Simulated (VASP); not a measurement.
A run of VASP 6.6.1:

File INCAR:

```
ALGO     = Normal         # electronic algorithm
EDIFF    = 1E-6           # SCF threshold, eV
ENCUT    = 520            # plane-wave cutoff, eV
GGA      = PE             # functional
ISIF     = 2              # what is computed and relaxed
ISMEAR   = -1             # smearing method
ISYM     = 0            
LASPH    = T              # aspherical terms in the spheres
LCHARG   = F              # write CHGCAR
LREAL    = Auto         
LWAVE    = F              # write WAVECAR
NBANDS   = 46             # bands
NELM     = 80             # most SCF steps
PREC     = Accurate       # precision mode
SIGMA    = 0.3447         # smearing width, eV
```

The input KPOINTS:

```
Automatic mesh
0
Gamma
  1 1 1
  0.25 0.25 0.25
```

File POSCAR:

```
SiC
1.0
    5.8188710000      0.1233160000     -0.1634130000
    0.1233160000      5.8466490000     -0.1286390000
   -0.1634130000     -0.1286390000      5.4181290000
Si C
8 8
Direct
    0.5752992049     -0.1483882499      0.3043834602
   -0.1312929972     -0.9290279069     -0.3509636266
    0.3043552176     -0.9600100908     -0.4140359410
    0.0414360671     -0.2670799599     -0.0662866659
    0.5178975102      0.4060524166      0.1677563164
   -0.1093413979      0.4270808664      0.2041478617
    0.1797191252      0.0396009012      0.1593436889
    0.3950548493     -0.5233979905     -0.2409670010
    0.9330493894      0.2878845514      0.8715696102
   -0.1262598122      0.4682538904      0.7184779501
   -0.2540829657     -0.1518236787     -0.1523274743
    0.0950420698      0.5345948709      0.6951995531
   -0.0938547122      0.0738128486      0.2812679674
   -0.2620135675      0.5219246870      0.5072332989
    0.4146138250     -0.2108563847      0.7743471841
   -0.2116842702     -0.0756499754      0.1297980357
```

Potentials or basis: VASP PAW PBE potentials, release 64 (Si, C).

Run with:

```sh
$ cat potpaw_PBE.64/Si/POTCAR potpaw_PBE.64/C/POTCAR > POTCAR
$ mpirun -np 1 vasp_std > vasp.out
```

Hardware: 1 thread of Intel(R) Xeon(R) 6975P-C (Granite Rapids), with other jobs on the host.

Problem. Estimate the wall time of this run.

Solution. Wall time 13 s on 1 thread of Intel(R) Xeon(R) 6975P-C (Granite Rapids), with other jobs on the host, peak memory 0.26 GiB. Counts: scf iterations 15, k points 1.
